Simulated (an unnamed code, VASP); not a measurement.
Be2CN in VASP and in the unnamed code

Contents of INCAR:

```
SYSTEM = Be2CN
PREC = Accurate
ENCUT = 600
EDIFF = 1E-7
ISMEAR = 0
SIGMA = 0.1
LREAL = .FALSE.
LASPH = .TRUE.
NELM = 60
ALGO = Normal
ISIF = 3
LWAVE = .FALSE.
LCHARG = .FALSE.
GGA = PE
IBRION = 2
NSW = 90
EDIFFG = -0.04
```

Contents of KPOINTS:

```
regular mesh
0
G
  6 6 4
  0 0 0
```

POSCAR

```
Be2CN
1.0
    2.8042218200      0.0000000000      0.0000000000
   -1.4021109100      2.4285273300      0.0000000000
    0.0000000000      0.0000000000      4.6449013800
Be C N
2 1 1
Direct
    0.0000000000      0.0000000000      0.0000000000
    0.3333333300      0.6666666700      0.5166264300
    0.0000000000      0.0000000000      0.3758960300
    0.3333333300      0.6666666700      0.8820809100
```

Input for the unnamed code:

```yaml
crystal:
  lattice:
    - [2.80422182, 0.0, 0.0]
    - [-1.40211091, 2.42852733, 0.0]
    - [0.0, 0.0, 4.64490138]
  atoms:
    - { symbol: Be, position: [0.0, 0.0, 0.0] }
    - { symbol: Be, position: [0.33333333, 0.66666667, 0.51662643] }
    - { symbol: C, position: [0.0, 0.0, 0.37589603] }
    - { symbol: "N", position: [0.33333333, 0.66666667, 0.88208091] }
basis:
  ecutwfc: 420
kpoints:
  mp_grid: { grid: [6, 6, 4] }
hamiltonian:
  xc: pbe
scf:
  occupations: { method: gaussian, width: 0.1 }
  lower_state_search: "off"
output:
  forces: true
  stress: true
  eigenvalues: true
relax:
  adjacent_minimum: "off"
  f_tol: 0.04
  max_steps: 70
  cell: { stress_tol: 0.4 }
```

Alike in both runs: task relaxation of cell and atoms; functional PBE; k mesh 6 × 6 × 4; occupations gaussian, width 0.1 eV; no spin polarisation.

|  | VASP | unnamed code |
| --- | --- | --- |
| version | VASP 6.6.1 | unnamed code |
| potentials or method | VASP PAW PBE potentials, release 64 (Be, C, N), cutoff 600 eV | scalar-relativistic, plane waves, PAW |
| valence electrons in the cell | 13 | 13 |

VASP gave:

| Item | Value |
| --- | --- |
| gap on the k mesh at the Fermi level, each at its own relaxed structure (eV) | none |
| relaxed volume (Å³/atom) | 7.82 |
| relaxed cell length with the largest relative difference (Å) | 3.921 |

Question: Estimate the unnamed code's values.

Answer: gap on the k mesh at the Fermi level, each at its own relaxed structure (eV): none; relaxed volume (Å³/atom): 7.83; relaxed cell length with the largest relative difference (Å): 3.929.

A gap of «none» marks a metal or a gap that the smearing closes.

The k mesh is coarse, so the values compare programs but aren't converged.

How long it took:

- unnamed code: 14 s of wall time on 1 thread of an Intel Xeon 6975P-C (Granite Rapids), started by `dft run input.yaml --threads 1 --pin off --max-ram 2048MiB --backend cpu --events-out ev --progress --plain --runs-dir out`.

Each time is that of a single run on a shared host, so it is rough. The unnamed code's time covers its whole relaxation, of 18 steps. The unnamed code was a development build.
